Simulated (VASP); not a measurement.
# Hf3B in VASP: relaxation of the atoms with PBEsol

Aim: the relaxation of the atoms of Hf3B with PBEsol.

All numbers are computed with VASP 6.6.1; they aren't measurements. Logs are shortened: lines on timing, memory, paths and dates and some standing lists are left out, and cuts for length are marked.

### Step 1. The cell of the first run

The cell holds a slab with vacuum, 4 atoms: a = 3.124 Å, b = 3.124 Å, c = 24.102 Å, α = 90.00°, β = 90.00°, γ = 120.00°.

### Step 2. Relaxation of the atoms, PBEsol

The input, INCAR:

```
  PREC = Accurate
  ENCUT = 520
  EDIFF = 1E-7
  ISMEAR = 0
  SIGMA = 0.1
  LREAL = False
  LASPH = True
  NELM = 100
  ALGO = Normal
  ISIF = 2
  LWAVE = False
  LCHARG = False
  LDIPOL = True
  IDIPOL = 3
  DIPOL = 0.5 0.5 0.500
  GGA = PS
  IBRION = 2
  NSW = 90
  EDIFFG = -0.03
```

The input, KPOINTS:

```
regular mesh
0
Gamma
  9 9 1
```

The input, POSCAR:

```
Hf3B
1.0
    3.1240671824      0.0000000000      0.0000000000
   -1.5620335912      2.7055215431      0.0000000000
    0.0000000000      0.0000000000     24.1015803460
Hf B
3 1
Selective dynamics
Direct
    0.6666666667      0.3333333333      0.3526739690  F F F
    0.3333333333      0.6666666667      0.4531250452  T T T
    0.0000000000      0.0000000000      0.5535869022  T T T
    0.5000000000      1.0000000000      0.6398882969  T T T
```

Potentials or basis: VASP PAW PBE potentials, release 64 (Hf_pv, B).

Run with:

```
cat potpaw_PBE.64/Hf_pv/POTCAR potpaw_PBE.64/B/POTCAR > POTCAR
mpirun -np 1 vasp_std > vasp.out
```

OUTCAR:

```text
PREC = Accurate
   ENCUT = 520
   EDIFF = 1E-7
   ISMEAR = 0
   LREAL = False
   LASPH = True
   NELM = 100
   ISIF = 2
   GGA = PS
   IBRION = 2
   NSW = 90
   EDIFFG = -0.03

 ion  position               nearest neighbor table
   1  0.667  0.333  0.353-   2 3.02   2 3.02   2 3.02
   2  0.333  0.667  0.453-   1 3.02   1 3.02   1 3.02   3 3.02   3 3.02   3 3.02
   3  0.000  0.000  0.554-   4 2.60   4 2.60   2 3.02   2 3.02   2 3.02
   4  0.500  0.000  0.640-   3 2.60   3 2.60

  LATTYP: Found a hexagonal cell.
 ALAT       =     3.1240671824
 C/A-ratio  =     7.7148085937

  Lattice vectors:

 A1 = (   3.1240671824,   0.0000000000,   0.0000000000)
 A2 = (  -1.5620335912,   2.7055215431,   0.0000000000)
 A3 = (   0.0000000000,   0.0000000000,  24.1015803460)

Analysis of symmetry for initial positions (statically):
=====================================================================
 Subroutine PRICEL returns:
 Original cell was already a primitive cell.

 Routine SETGRP: Setting up the symmetry group for a
 hexagonal supercell.

 Subroutine GETGRP returns: Found  2 space group operations
 (whereof  2 operations were pure point group operations)
 out of a pool of 24 trial point group operations.

The static configuration has the point symmetry C_1h.

Analysis of symmetry for dynamics (positions and initial velocities):
=====================================================================
 Subroutine PRICEL returns:
 Original cell was already a primitive cell.

 Routine SETGRP: Setting up the symmetry group for a
 hexagonal supercell.

 Subroutine GETGRP returns: Found  2 space group operations
 (whereof  2 operations were pure point group operations)
 out of a pool of 24 trial point group operations.

The dynamic configuration has the point symmetry C_1h.

Analysis of constrained symmetry for selective dynamics:
=====================================================================
 Subroutine PRICEL returns:
 Original cell was already a primitive cell.

 Routine SETGRP: Setting up the symmetry group for a
 hexagonal supercell.

 Subroutine GETGRP returns: Found  2 space group operations
 (whereof  2 operations were pure point group operations)
 out of a pool of 24 trial point group operations.

The constrained configuration has the point symmetry C_1h.

 Subroutine INISYM returns: Found  2 space group operations
 (whereof  2 operations are pure point group operations),
 and found     1 'primitive' translations

----------------------------------------------------------------------------------------

                                     Primitive cell

  volume of cell :     203.7121

  direct lattice vectors                    reciprocal lattice vectors
     3.124067182  0.000000000  0.000000000     0.320095549  0.184807251  0.000000000
    -1.562033591  2.705521543  0.000000000     0.000000000  0.369614503  0.000000000
     0.000000000  0.000000000 24.101580346     0.000000000  0.000000000  0.041491055

  length of vectors
     3.124067182  3.124067182 24.101580346     0.369614503  0.369614503  0.041491055

  position of ions in fractional coordinates (direct lattice)
     0.666666667  0.333333333  0.352673969
     0.333333333  0.666666667  0.453125045
     0.000000000  0.000000000  0.553586902
     0.500000000  0.000000000  0.639888297

  ion indices of the primitive-cell ions
   primitive index   ion index
                 1           1
                 2           2
                 3           3
                 4           4

----------------------------------------------------------------------------------------

 KPOINTS: regular mesh

Automatic generation of k-mesh.
 Grid dimensions read from file:
 generate k-points for:    9    9    1

 Generating k-lattice:

  Cartesian coordinates                     Fractional coordinates (reciprocal lattice)
     0.035566172  0.020534139  0.000000000     0.111111111  0.000000000  0.000000000
     0.000000000  0.041068278  0.000000000     0.000000000  0.111111111  0.000000000
     0.000000000  0.000000000  0.041491055     0.000000000  0.000000000  1.000000000

  Length of vectors
     0.041068278  0.041068278  0.041491055

  Shift w.r.t. Gamma in fractional coordinates (k-lattice)
     0.000000000  0.000000000  0.000000000

 Subroutine IBZKPT returns following result:
 ===========================================

 Found     25 irreducible k-points:

 Following reciprocal coordinates:
            Coordinates               Weight
  0.000000  0.000000  0.000000      1.000000
  0.111111 -0.000000  0.000000      4.000000
  0.000000  0.111111  0.000000      2.000000
  0.222222  0.000000  0.000000      4.000000
  0.000000  0.222222  0.000000      2.000000
  0.333333 -0.000000  0.000000      4.000000
[... 16 lines left out ...]
 -0.222222 -0.444444  0.000000      4.000000
  0.444444  0.333333  0.000000      4.000000
   k-points           NKPTS =     25   k-points in BZ     NKDIM =     25   number of bands    NBANDS=     20
   number of dos      NEDOS =    301   number of ions     NIONS =      4
   total plane-waves  NPLWV = 103680
   dimension x,y,z NGX =    24 NGY =   24 NGZ =  180
   dimension x,y,z NGXF=    48 NGYF=   48 NGZF=  360
   ions per type =               3   1
   NGX,Y,Z   is equivalent  to a cutoff of  12.77, 12.77, 12.42 a.u.
   NGXF,Y,Z  is equivalent  to a cutoff of  25.54, 25.54, 24.83 a.u.
 SYSTEM =  unknown system
   PREC   = accura    normal or accurate (medium, high low for compatibility)
   ISTART =      0    job   : 0-new  1-cont  2-samecut
   ICHARG =      2    charge: 1-file 2-atom 10-const
   ISPIN  =      1    spin polarized calculation?
   LNONCOLLINEAR =      F non collinear calculations
   LSORBIT =      F    spin-orbit coupling
   LASPH  =      T    aspherical Exc in radial PAW
   ENCUT  =  520.0 eV  38.22 Ry    6.18 a.u.   5.81  5.81 44.81*2*pi/ulx,y,z
   NELM   =    100;   NELMIN=  2; NELMDL= -5     # of ELM steps
   EDIFF  = 0.1E-06   stopping-criterion for ELM
   LREAL  =      F    real-space projection
   EDIFFG = -.3E-01   stopping-criterion for IOM
   NSW    =     90    number of steps for IOM
   IBRION =      2    ionic relax: 0-MD 1-quasi-New 2-CG
   NFREE  =      1    steps in history (QN), initial steepest desc. (CG)
   ISIF   =      2    stress and relaxation
   ISYM   =      2    0-nonsym 1-usesym 2-fastsym
   POTIM  = 0.5000    time-step for ionic-motion
   TEBEG  =    0.0;   TEEND  =   0.0 temperature during run
   PSTRESS=    0.0 pullay stress
   NELECT =      33.0000    total number of electrons
   NUPDOWN=      -1.0000    fix difference up-down
   EMIN   =  10.00;   EMAX   =-10.00  energy-range for DOS
   EFERMI =   0.00;   METHOD = LEGACY
   ISMEAR =     0;   SIGMA  =   0.10  broadening in eV -4-tet -1-fermi 0-gaus
   EFERMI_NEDOS =   21; number of points for ismear=-14 and -15
   IALGO  =     38    algorithm
   IMIX   =      4    mixing-type and parameters
     AMIX     =   0.40;   BMIX     =  1.00
     AMIX_MAG =   1.60;   BMIX_MAG =  1.00
  volume/ion in A,a.u.               =      50.93       343.68
  Fermi-wavevector in a.u.,A,eV,Ry     =   0.892429  1.686447 10.836090  0.796430
  Thomas-Fermi vector in A             =   2.014377
   LORBIT       =      0    0 simple, 1 ext, 2 COOP (PROOUT), +10 PAW based schemes
   GGA     = PS    functional components
   LHFCALC =     F    Hartree Fock is set to
   AEXX    =    0.0000 exact exchange contribution
   IVDW    =     0    specifies the selected vdW correction
   LEPSILON=     F    determine dielectric tensor
   LRPA    =     F    only Hartree local field effects (RPA)
 conjugate gradient relaxation of ions
 non-spin polarized calculation
 Gauss-broadening in eV      SIGMA  =   0.10
  energy-cutoff  :      520.00
  volume of cell :      203.71
 maximum number of plane-waves:      5516
   NGX = 11   NGY = 11   NGZ = 89

--------------------------------------- Ionic step        1  -------------------------------------------

 number of electron      32.9999997 magnetization

 Free energy of the ion-electron system (eV)
  ---------------------------------------------------
  ext. energy  EPLUGINS =         0.00000000
  ---------------------------------------------------
  free energy    TOTEN  =       -33.88017607 eV

  energy without entropy =      -33.85400762  energy(sigma->0) =      -33.86709184

------------------------ aborting loop because EDIFF is reached ----------------------------------------

  FORCE on cell =-STRESS in cart. coord.  units (eV):
  Direction    XX          YY          ZZ          XY          YZ          ZX
  --------------------------------------------------------------------------------------
  -------------------------------------------------------------------------------------
  Total       -3.5522107     -1.9926741     -2.8456181      0.0000000      0.1225222      0.0000000
  in kB      -27.9378136    -15.6722005    -22.3805277      0.0000000      0.9636261      0.0000000
  external PRESSURE =     -21.9968473 kB  Pullay stress =       0.0000000 kB
[... 95 lines left out ...]
  FREE ENERGIE OF THE ION-ELECTRON SYSTEM (eV)
  ---------------------------------------------------
  free  energy   TOTEN  =       -34.4334875121 eV

  energy  without entropy=      -34.4089218235  energy(sigma->0) =      -34.42120467

 dipolmoment           0.000000      0.000000     -0.004327 electrons x Angstroem

[... ionic steps 4 to 56 ...]

--------------------------------------- Ionic step       57  -------------------------------------------

 number of electron      32.9999999 magnetization

------------------------ aborting loop because EDIFF is reached ----------------------------------------
[... 71 lines left out ...]
--------------------------------------- Ionic step       59  -------------------------------------------

 number of electron      32.9999998 magnetization

 dipolmoment           0.000000      0.000000      0.045676 electrons x Angstroem

 Free energy of the ion-electron system (eV)
  ---------------------------------------------------
  ext. energy  EPLUGINS =         0.00000000
  ---------------------------------------------------
  free energy    TOTEN  =       -34.68214912 eV

  energy without entropy =      -34.65926985  energy(sigma->0) =      -34.67070948

 E-fermi :  -1.3943     XC(G=0):  -4.9065

 val. band max:       -1.4147530152   @ k =   0.3333   0.3333   0.0000
 cond. band min:      -1.3495038278   @ k =   0.3333   0.3333   0.0000
 fundamental gap:      0.0652491874
 Fermi energy:        -1.3943233213

 k-point     1 :       0.0000    0.0000    0.0000
  band No.  band energies     occupation
      1     -32.3049      2.00000
      2     -31.6613      2.00000
      3     -31.6610      2.00000
      4     -31.6577      2.00000
      5     -31.3375      2.00000
      6     -31.2891      2.00000
[... 541 lines left out ...]
     19      -1.0537      0.00000
     20      -0.6567      0.00000

 [... further k-points ...]

------------------------ aborting loop because EDIFF is reached ----------------------------------------

 vacuum level on the upper side and lower side of the slab       (xc-potential included)         0.417        -0.562

  FORCE on cell =-STRESS in cart. coord.  units (eV):
  Direction    XX          YY          ZZ          XY          YZ          ZX
  --------------------------------------------------------------------------------------
  -------------------------------------------------------------------------------------
  Total       -0.7925969     -0.9535308     -0.0911509      0.0000000      0.0261893      0.0000000
  in kB       -6.2337023     -7.4994330     -0.7168939      0.0000000      0.2059762      0.0000000
  external PRESSURE =      -4.8166764 kB  Pullay stress =       0.0000000 kB
[... 19 lines left out ...]
  FREE ENERGIE OF THE ION-ELECTRON SYSTEM (eV)
  ---------------------------------------------------
  free  energy   TOTEN  =       -34.6821491200 eV

  energy  without entropy=      -34.6592698452  energy(sigma->0) =      -34.67070948

 reached required accuracy - stopping structural energy minimisation

 vacuum level on the upper side and lower side of the slab         4.004         3.005
```

Wall time 50 min (1 thread of Intel Xeon 6975P-C (Granite Rapids), shared host); peak memory 0.39 GiB.

Results:

* Free energy: -34.6821 eV
* Energy gained by relaxing: 200.5 meV/atom
* Ionic steps: 59
* Band gap on the k mesh: zero (an odd number of electrons rules out a gap without spin polarisation)

Step by step:
```tsv
step	energy change (eV)	largest force on free atoms (eV/Å)	pressure (GPa)
1	0.0000	2.1905	-2.20
3	-0.5533	1.1666	-0.18
5	-0.6030	0.1780	-0.91
7	-0.6053	0.1232	-0.83
9	-0.6090	0.0966	-0.82
11	-0.6111	0.1495	-0.84
13	-0.6237	0.2610	-0.70
15	-0.6442	1.0174	-0.15
17	-0.6472	0.7887	-0.30
19	-0.6557	0.8222	-0.19
21	-0.6728	0.8935	0.33
23	-0.7027	0.4850	0.57
25	-0.7133	0.4153	0.83
27	-0.7340	0.2839	0.67
29	-0.7518	0.2780	0.37
31	-0.7729	0.1866	-0.01
33	-0.7804	0.2005	-0.38
35	-0.7830	0.0913	-0.37
37	-0.7861	0.0404	-0.51
39	-0.7867	0.0319	-0.56
41	-0.7873	0.0478	-0.55
43	-0.7898	0.2454	-0.43
45	-0.7900	0.2445	-0.43
47	-0.7912	0.2386	-0.43
49	-0.7952	0.2124	-0.44
51	-0.7991	0.0990	-0.46
53	-0.8011	0.0565	-0.49
55	-0.8012	0.0545	-0.52
57	-0.8018	0.0321	-0.50
59	-0.8020	0.0280	-0.48
```

Final structure:
```yaml
crystal:
  lattice:
    - [3.12407, 0.00000, 0.00000]
    - [-1.56203, 2.70552, 0.00000]
    - [0.00000, 0.00000, 24.10158]
  atoms:
    - { symbol: Hf, position: [0.66667, 0.33333, 0.35267] }
    - { symbol: Hf, position: [0.33376, 0.66752, 0.45087] }
    - { symbol: Hf, position: [0.98819, 0.97638, 0.56169] }
    - { symbol: B, position: [0.65304, 0.30608, 0.62494] }
```

Caveat: the PAW data sets were made with another functional, which shifts forces and pressure a little; spin-orbit coupling is left out, which moves the levels of the heavy elements.

The gap in the log of VASP goes by the Fermi energy; the results here count the filled bands.